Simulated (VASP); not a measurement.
# Si24O47 (a cell with a defect) in VASP: single point with PBE

Aim: the single point of Si24O47 (a cell with a defect) with PBE.

All numbers are computed with VASP 6.6.1; they aren't measurements. Logs are shortened: lines on timing, memory, paths and dates and some standing lists are left out, and cuts for length are marked.

### 1 The cell of the first run

The cell holds a defect, 71 atoms: a = 9.902 Å, b = 9.902 Å, c = 10.886 Å, α = 90.00°, β = 90.00°, γ = 120.00°.

### 2 Single point, PBE

INCAR

```
PREC     = Accurate       # precision mode
ENCUT    = 520            # plane-wave cutoff, eV
EDIFF    = 1E-6           # SCF threshold, eV
ISMEAR   = -1             # smearing method
SIGMA    = 0.05           # smearing width, eV
LREAL    = Auto         
LASPH    = T              # aspherical terms in the spheres
NELM     = 120            # most SCF steps
ALGO     = Normal         # electronic algorithm
ISIF     = 2              # what is computed and relaxed
LWAVE    = F              # write WAVECAR
LCHARG   = F              # write CHGCAR
GGA      = PE             # functional
NBANDS   = 230            # bands
ISYM     = 0            
GGA_COMPAT= F
```

KPOINTS

```
Automatic mesh
0
Gamma
  1 1 1
  0.25 0.25 0.25
```

POSCAR

```
Si24O47
1.0
    9.9016390000      0.0000000000      0.0000000000
   -4.9508190000      8.5750710000      0.0000000000
    0.0000000000      0.0000000000     10.8858800000
Si O
24 47
Direct
    0.2377900000      0.9985700000      0.1667100000
    0.2354700000      0.0160800000      0.6494000000
    0.2337400000      0.4968600000      0.1673900000
    0.2326200000      0.4856600000      0.6718400000
    0.7370100000      0.0032100000      0.1662100000
    0.7317100000      0.0013900000      0.6663300000
    0.7288000000      0.5031000000      0.1682100000
    0.7460800000      0.5116600000      0.6642500000
    0.0016000000      0.2263700000      0.3415700000
    0.9926500000      0.2373200000      0.8385700000
    0.9992600000      0.7342800000      0.3329100000
    0.0111700000      0.7575800000      0.8280500000
    0.4996300000      0.2367900000      0.3355400000
    0.5025100000      0.2429600000      0.8298800000
    0.5016600000      0.7401500000      0.3297900000
    0.5006800000      0.7340200000      0.8328100000
    0.2609600000      0.2617500000      0.9992700000
    0.2525100000      0.2224900000      0.5166200000
    0.2647100000      0.7623700000      0.9989400000
    0.2627200000      0.7559800000      0.4965600000
    0.7548400000      0.2627800000      0.0028600000
    0.7657000000      0.2660900000      0.4998800000
    0.7680300000      0.7708900000      0.9989000000
    0.7666700000      0.7703400000      0.4975600000
    0.2052300000      0.1278400000      0.1039900000
    0.4198200000      0.2792200000      0.4482000000
    0.1960500000      0.6217900000      0.1004200000
    0.2155800000      0.6134600000      0.5915000000
    0.7030800000      0.1357100000      0.1122900000
    0.6998700000      0.1325200000      0.6059500000
    0.7074800000      0.6407800000      0.1075200000
    0.7064500000      0.6362300000      0.6019700000
    0.3697000000      0.0754400000      0.2727600000
    0.3730000000      0.0957500000      0.7529100000
    0.3674600000      0.5781400000      0.2717100000
    0.3679900000      0.5708500000      0.7746600000
    0.8659500000      0.0703300000      0.2754000000
    0.8623600000      0.0773300000      0.7739200000
    0.8632300000      0.5740100000      0.2731000000
    0.8875600000      0.5967800000      0.7614000000
    0.4218600000      0.2922300000      0.9369800000
    0.4289200000      0.8020200000      0.4342300000
    0.4274400000      0.7884700000      0.9424700000
    0.9280300000      0.2889200000      0.4452700000
    0.9188400000      0.2922900000      0.9469000000
    0.9294000000      0.7978600000      0.4392400000
    0.9308300000      0.7999500000      0.9403700000
    0.1211700000      0.1818200000      0.4090800000
    0.1267500000      0.2066100000      0.8944400000
    0.1281800000      0.6983000000      0.3917900000
    0.1444800000      0.7264200000      0.8856800000
    0.6391300000      0.2131900000      0.3893500000
    0.6241600000      0.1998100000      0.8945700000
    0.6355100000      0.7130200000      0.3905400000
    0.6384200000      0.7105000000      0.8903000000
    0.0817600000      0.3596800000      0.2360900000
    0.0658400000      0.3760700000      0.7375800000
    0.0756500000      0.8658900000      0.2265600000
    0.0776100000      0.8981000000      0.7267800000
    0.5670900000      0.3747400000      0.2327700000
    0.5913600000      0.3866100000      0.7356800000
    0.5735300000      0.8673900000      0.2208100000
    0.5703400000      0.8653100000      0.7251000000
    0.2929200000      0.4232900000      0.0616100000
    0.2758700000      0.3753600000      0.5908600000
    0.2989900000      0.9232300000      0.0642800000
    0.2806500000      0.9101700000      0.5626000000
    0.7789500000      0.4244400000      0.0596700000
    0.7964100000      0.4291500000      0.5590400000
    0.7966100000      0.9343700000      0.0564600000
    0.7953500000      0.9313900000      0.5600700000
```

Potentials or basis: VASP PAW PBE potentials, release 64 (Si, O).

The run is started by

```console
cat potpaw_PBE.64/Si/POTCAR potpaw_PBE.64/O/POTCAR > POTCAR
mpirun -np 1 vasp_std > vasp.out
```

OUTCAR:

```text
PREC = Accurate
   ENCUT = 520
   EDIFF = 1E-6
   ISMEAR = -1
   LREAL = Auto
   LASPH = T
   NELM = 120
   ISIF = 2
   GGA = PE
   ISYM = 0

 ion  position               nearest neighbor table
   1  0.238  0.999  0.167-  58 1.62  66 1.62  25 1.62  33 1.62  19 3.08  11 3.09  13 3.09  17 3.09

   2  0.235  0.016  0.649-  67 1.63  34 1.63  59 1.64  18 2.44  12 3.10
   3  0.234  0.497  0.167-  56 1.62  35 1.62  64 1.62  27 1.63  17 3.08  19 3.09  15 3.09   9 3.15

   4  0.233  0.486  0.672-  28 1.61  65 1.62  57 1.62  36 1.62  10 3.02  16 3.10
   5  0.737  0.003  0.166-  62 1.61  29 1.62  37 1.62  70 1.63  15 3.05  21 3.06  23 3.07   9 3.10

   6  0.732  0.001  0.666-  63 1.62  30 1.62  38 1.62  71 1.63  22 3.06  16 3.08  24 3.09  10 3.10

   7  0.729  0.503  0.168-  31 1.62  39 1.62  68 1.62  60 1.62  13 3.07  11 3.08  23 3.09  21 3.10
[... 9 lines left out ...]
  12  0.011  0.758  0.828-  40 1.62  47 1.62  51 1.62  59 1.63   2 3.10  23 3.10   8 3.10  19 3.11

  13  0.500  0.237  0.336-  33 1.62  52 1.62  26 1.62  60 1.63   7 3.07  22 3.08  18 3.09   1 3.09

  14  0.503  0.243  0.830-  61 1.61  34 1.61  41 1.62  53 1.63  21 3.06  17 3.10   8 3.12
  15  0.502  0.740  0.330-  62 1.61  35 1.61  54 1.62  42 1.62  20 3.05   5 3.05  24 3.09   3 3.09

  16  0.501  0.734  0.833-  36 1.62  55 1.62  43 1.62  63 1.63  23 3.07  19 3.08   6 3.08   4 3.10

  17  0.261  0.262  0.999-  41 1.62  64 1.62  25 1.62  49 1.63   3 3.08  10 3.09   1 3.09  14 3.10

  18  0.253  0.222  0.517-  65 1.63  26 1.64  48 1.64   2 2.44  13 3.09   9 3.15
  19  0.265  0.762  0.999-  66 1.62  43 1.62  51 1.62  27 1.64  16 3.08   1 3.08   3 3.09  12 3.11

  20  0.263  0.756  0.497-  67 1.61  28 1.62  42 1.62  50 1.63  15 3.05  11 3.08
  21  0.755  0.263  0.003-  45 1.62  68 1.62  29 1.62  53 1.63  14 3.06   5 3.06  10 3.07   7 3.10

  22  0.766  0.266  0.500-  69 1.62  44 1.62  52 1.62  30 1.63   6 3.06  13 3.08   9 3.08   8 3.10

  23  0.768  0.771  0.999-  47 1.62  55 1.62  70 1.62  31 1.63   5 3.07  16 3.07   7 3.09  12 3.10
[... 48 lines left out ...]
  70  0.797  0.934  0.056-  23 1.62   5 1.63
  71  0.795  0.931  0.560-  24 1.62   6 1.63

IMPORTANT INFORMATION: All symmetrisations will be switched off!
NOSYMM: (Re-)initialisation of all symmetry stuff for point group C_1.

----------------------------------------------------------------------------------------

                                     Primitive cell

  volume of cell :     924.2902

  direct lattice vectors                    reciprocal lattice vectors
     9.901639000  0.000000000  0.000000000     0.100993381  0.058308549  0.000000000
    -4.950819000  8.575071000  0.000000000     0.000000000  0.116617110  0.000000000
     0.000000000  0.000000000 10.885880000     0.000000000  0.000000000  0.091862119

  length of vectors
     9.901639000  9.901638825 10.885880000     0.116617108  0.116617110  0.091862119

  position of ions in fractional coordinates (direct lattice)
     0.237790000  0.998570000  0.166710000
     0.235470000  0.016080000  0.649400000
     0.233740000  0.496860000  0.167390000
     0.232620000  0.485660000  0.671840000
     0.737010000  0.003210000  0.166210000
     0.731710000  0.001390000  0.666330000
[... 63 lines left out ...]
     0.796610000  0.934370000  0.056460000
     0.795350000  0.931390000  0.560070000

  ion indices of the primitive-cell ions
   primitive index   ion index
                 1           1
                 2           2
                 3           3
                 4           4
                 5           5
                 6           6
[... 63 lines left out ...]
                70          70
                71          71

----------------------------------------------------------------------------------------

 KPOINTS: Automatic mesh

Automatic generation of k-mesh.
 Grid dimensions read from file:
 generate k-points for:    1    1    1

 Generating k-lattice:

  Cartesian coordinates                     Fractional coordinates (reciprocal lattice)
     0.100993381  0.058308549  0.000000000     1.000000000 -0.000000000  0.000000000
     0.000000000  0.116617110  0.000000000     0.000000000  1.000000000  0.000000000
     0.000000000  0.000000000  0.091862119     0.000000000  0.000000000  1.000000000

  Length of vectors
     0.116617108  0.116617110  0.091862119

  Shift w.r.t. Gamma in fractional coordinates (k-lattice)
     0.250000000  0.250000000  0.250000000

 Subroutine IBZKPT returns following result:
 ===========================================

 Found      6 irreducible k-points:

 Following reciprocal coordinates:
            Coordinates               Weight
  0.250000  0.250000  0.250000      2.000000
 -0.250000  0.500000  0.250000      2.000000
  0.500000  0.250000  0.250000      2.000000
 -0.250000 -0.250000  0.250000      2.000000
  0.250000  0.500000  0.250000      2.000000
  0.500000 -0.250000  0.250000      2.000000
   k-points           NKPTS =      6   k-points in BZ     NKDIM =      6   number of bands    NBANDS=    230
   number of dos      NEDOS =    301   number of ions     NIONS =     71
   total plane-waves  NPLWV = 537600
   dimension x,y,z NGX =    80 NGY =   80 NGZ =   84
   dimension x,y,z NGXF=   160 NGYF=  160 NGZF=  168
   ions per type =              24  47
   NGX,Y,Z   is equivalent  to a cutoff of  13.43, 13.43, 12.83 a.u.
   NGXF,Y,Z  is equivalent  to a cutoff of  26.86, 26.86, 25.66 a.u.
 SYSTEM =  unknown system
   PREC   = accura    normal or accurate (medium, high low for compatibility)
   ISTART =      0    job   : 0-new  1-cont  2-samecut
   ICHARG =      2    charge: 1-file 2-atom 10-const
   ISPIN  =      1    spin polarized calculation?
   LNONCOLLINEAR =      F non collinear calculations
   LSORBIT =      F    spin-orbit coupling
   LASPH  =      T    aspherical Exc in radial PAW
   ENCUT  =  520.0 eV  38.22 Ry    6.18 a.u.  18.41 18.41 20.24*2*pi/ulx,y,z
   NELM   =    120;   NELMIN=  2; NELMDL= -5     # of ELM steps
   EDIFF  = 0.1E-05   stopping-criterion for ELM
   LREAL  =      T    real-space projection
   EDIFFG = 0.1E-04   stopping-criterion for IOM
   NSW    =      0    number of steps for IOM
   IBRION =     -1    ionic relax: 0-MD 1-quasi-New 2-CG
   NFREE  =      0    steps in history (QN), initial steepest desc. (CG)
   ISIF   =      2    stress and relaxation
   ISYM   =      0    0-nonsym 1-usesym 2-fastsym
   POTIM  = 0.5000    time-step for ionic-motion
   TEBEG  =    0.0;   TEEND  =   0.0 temperature during run
   PSTRESS=    0.0 pullay stress
   NELECT =     378.0000    total number of electrons
   NUPDOWN=      -1.0000    fix difference up-down
   EMIN   =  10.00;   EMAX   =-10.00  energy-range for DOS
   EFERMI =   0.00;   METHOD = LEGACY
   ISMEAR =    -1;   SIGMA  =   0.05  broadening in eV -4-tet -1-fermi 0-gaus
   EFERMI_NEDOS =   21; number of points for ismear=-14 and -15
   IALGO  =     38    algorithm
   IMIX   =      4    mixing-type and parameters
     AMIX     =   0.40;   BMIX     =  1.00
     AMIX_MAG =   1.60;   BMIX_MAG =  1.00
  volume/ion in A,a.u.               =      13.02        87.85
  Fermi-wavevector in a.u.,A,eV,Ry     =   1.215167  2.296333 20.090783  1.476631
  Thomas-Fermi vector in A             =   2.350563
   LORBIT       =      0    0 simple, 1 ext, 2 COOP (PROOUT), +10 PAW based schemes
   GGA     = PE    functional components
   LHFCALC =     F    Hartree Fock is set to
   AEXX    =    0.0000 exact exchange contribution
   IVDW    =     0    specifies the selected vdW correction
   LEPSILON=     F    determine dielectric tensor
   LRPA    =     F    only Hartree local field effects (RPA)
 non-spin polarized calculation
  energy-cutoff  :      520.00
  volume of cell :      924.29
 maximum number of plane-waves:     24895
 NGX is ok and might be reduce to    80

 number of electron     378.0000017 magnetization

 Free energy of the ion-electron system (eV)
  ---------------------------------------------------
  ext. energy  EPLUGINS =         0.00000000
  ---------------------------------------------------
  free energy    TOTEN  =      -558.82479839 eV

  energy without entropy =     -558.82479839  energy(sigma->0) =     -558.82479839

 E-fermi :   2.5264     XC(G=0):  -9.0628

 val. band max:        1.3498543961   @ k =  -0.2500   0.5000   0.2500
 cond. band min:       7.3804386781   @ k =   0.5000   0.2500   0.2500
 fundamental gap:      6.0305842820
 Fermi energy:         2.5263577912

 k-point     1 :       0.2500    0.2500    0.2500
  band No.  band energies     occupation
      1     -18.2627      2.00000
      2     -18.1236      2.00000
      3     -18.0967      2.00000
      4     -18.0462      2.00000
      5     -17.9722      2.00000
      6     -17.9085      2.00000
[... 1213 lines left out ...]
    200       9.5611      0.00000
    201       9.6864      0.00000
 [bands above 201 left out]

------------------------ aborting loop because EDIFF is reached ----------------------------------------

  FORCE on cell =-STRESS in cart. coord.  units (eV):
  Direction    XX          YY          ZZ          XY          YZ          ZX
  --------------------------------------------------------------------------------------
  -------------------------------------------------------------------------------------
  Total       15.0615232     14.3067302     14.4276414      3.5565710      3.0192998     -3.7801802
  in kB       26.1078507     24.7994823     25.0090714      6.1650090      5.2336957     -6.5526161
  external PRESSURE =      25.3054681 kB  Pullay stress =       0.0000000 kB

 VOLUME and BASIS-vectors are now :
 -----------------------------------------------------------------------------
  energy-cutoff  :      520.00
  volume of cell :      924.29
      direct lattice vectors                 reciprocal lattice vectors
     9.901639000  0.000000000  0.000000000     0.100993381  0.058308549  0.000000000
    -4.950819000  8.575071000  0.000000000     0.000000000  0.116617110  0.000000000
     0.000000000  0.000000000 10.885880000     0.000000000  0.000000000  0.091862119

 POSITION                                       TOTAL-FORCE (eV/Angst)
 -----------------------------------------------------------------------------------
     -2.58923      8.56281      1.81479        -0.014981     -0.002140      0.001738
      2.25193      0.13789      7.06929        -0.092613      0.128610     -0.111071
     -0.14545      4.26061      1.82219        -0.025749     -0.012037      0.009581
     -0.10110      4.16457      7.31357        -0.009650      0.019398     -0.030880
      7.28171      0.02753      1.80934        -0.012459      0.003666     -0.002848
      7.23825      0.01192      7.25359        -0.023420     -0.003664      0.004340
[... 63 lines left out ...]
      3.26185      8.01229      0.61462         0.034290      0.083843     -0.040239
      3.26413      7.98674      6.09685         0.038424      0.073949     -0.042645
 -----------------------------------------------------------------------------------
    total drift:                               -0.010795     -0.001211      0.017514

  FREE ENERGIE OF THE ION-ELECTRON SYSTEM (eV)
  ---------------------------------------------------
  free  energy   TOTEN  =      -558.8247983923 eV

  energy  without entropy=     -558.8247983922  energy(sigma->0) =     -558.82479839
```

It took 1.6 h on 1 thread of Intel Xeon 8259CL, shared host; peak memory 1.5 GiB.

What came out:

```
Free energy            : -558.8248 eV
Pressure               : 2.5 GPa
Largest force          : 0.194 eV/Å
Band gap on the k mesh : 6.03 eV
```

Forces on the atoms (eV/Å):
```
Si  -0.015 -0.002  0.002
Si  -0.093  0.129 -0.111
Si  -0.026 -0.012  0.010
Si  -0.010  0.019 -0.031
Si  -0.012  0.004 -0.003
Si  -0.023 -0.004  0.004
Si  -0.018  0.003 -0.005
Si  -0.022 -0.020  0.003
Si   0.023 -0.007 -0.001
Si   0.006 -0.024  0.001
Si   0.002 -0.025  0.001
Si   0.013 -0.007  0.008
Si  -0.001 -0.007  0.002
Si  -0.005 -0.022 -0.020
Si   0.007 -0.026  0.003
Si  -0.001 -0.022 -0.010
Si   0.007  0.012 -0.004
Si   0.029 -0.125  0.133
Si   0.006  0.008 -0.005
Si   0.001  0.007  0.041
Si   0.007  0.023  0.004
Si   0.010  0.023 -0.003
Si   0.014  0.007 -0.002
Si   0.007  0.014 -0.002
O   -0.083 -0.001  0.045
O    0.057  0.087  0.035
O   -0.107 -0.012  0.033
O   -0.064 -0.013  0.017
O   -0.084  0.008  0.054
O   -0.098  0.006  0.042
O   -0.086  0.005  0.043
O   -0.094 -0.010  0.040
O    0.045 -0.073  0.042
O    0.047 -0.047  0.029
O    0.045 -0.072  0.059
O    0.045 -0.060  0.046
O    0.042 -0.075  0.039
O    0.043 -0.064  0.038
O    0.048 -0.077  0.041
O    0.060 -0.072  0.030
O    0.040  0.061  0.047
O    0.050  0.093  0.041
O    0.054  0.065  0.044
O    0.044  0.071  0.046
O    0.049  0.071  0.055
O    0.044  0.071  0.048
O    0.050  0.053  0.054
O    0.034 -0.074 -0.039
O    0.045 -0.071 -0.044
O    0.042 -0.074 -0.045
O    0.050 -0.053 -0.056
O    0.055 -0.066 -0.046
O    0.046 -0.093 -0.042
O    0.044 -0.075 -0.036
O    0.054 -0.070 -0.040
O   -0.073  0.007 -0.044
O   -0.111  0.026 -0.033
O   -0.081  0.008 -0.051
O   -0.124  0.029 -0.032
O   -0.103  0.010 -0.038
O   -0.069  0.021 -0.019
O   -0.090 -0.003 -0.057
O   -0.092 -0.005 -0.045
O    0.045  0.072 -0.048
O    0.045  0.039 -0.003
O    0.043  0.074 -0.042
O    0.045  0.037 -0.034
O    0.031  0.076 -0.058
O    0.035  0.069 -0.048
O    0.034  0.084 -0.040
O    0.038  0.074 -0.043
```

Stress tensor (GPa, compression positive):
```
 2.61  0.62 -0.66
 0.62  2.48  0.52
-0.66  0.52  2.50
```
